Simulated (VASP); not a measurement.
A run of VASP 6.6.1 is set up as follows.

INCAR

```
PREC     = Accurate       # precision mode
ENCUT    = 400            # plane-wave cutoff, eV
EDIFF    = 1E-6           # SCF threshold, eV
ISMEAR   = 0              # smearing method
SIGMA    = 0.04           # smearing width, eV
LREAL    = False          # projectors in reciprocal space
LASPH    = True           # aspherical terms in the spheres
NELM     = 120            # most SCF steps
ALGO     = Normal         # electronic algorithm
ISIF     = 2              # what is computed and relaxed
LWAVE    = False          # write WAVECAR
LCHARG   = False          # write CHGCAR
LDIPOL   = True         
IDIPOL   = 3            
DIPOL    = 0.5 0.5 0.630
GGA      = PS             # functional
NBANDS   = 20             # bands
GGA_COMPAT= False        
NELMDL   = -8
```

Contents of KPOINTS:

```
regular mesh
0
Gamma
  12 12 1
```

The input POSCAR:

```
WSeS
1.0
    3.1738571020      0.0000000000      0.0000000000
   -1.5869285510      2.7486408783      0.0000000000
    0.0000000000      0.0000000000     24.9200000000
S W Se
1 1 1
Direct
    0.0000000000      0.0000000000      0.5655746432
    0.3333333333      0.6666666667      0.6276127232
    0.0000000000      0.0000000000      0.6966093396
```

Potentials or basis: VASP PAW PBE potentials, release 64 (S, W_sv, Se).

Run with:

```console
$ cat potpaw_PBE.64/S/POTCAR potpaw_PBE.64/W_sv/POTCAR potpaw_PBE.64/Se/POTCAR > POTCAR
$ mpirun -np 1 vasp_std > vasp.out
```

Predict the largest force.

0.059 eV/Å.

What does it give for the band gap on the k mesh?

1.77 eV (least direct gap 1.98 eV).

Forces on the atoms (eV/Å):
```
S    0.000  0.000 -0.020
W    0.000  0.000 -0.039
Se   0.000  0.000  0.059
```

Caveat: the PAW data sets were made with another functional, which shifts forces and pressure a little; spin-orbit coupling is left out, which moves the levels of the heavy elements.

Timing: the PBEsol single point behind this (3 atoms in its input) took 2.7 min of wall time on one MPI rank of Intel Xeon 8481C. The host was shared with other jobs.
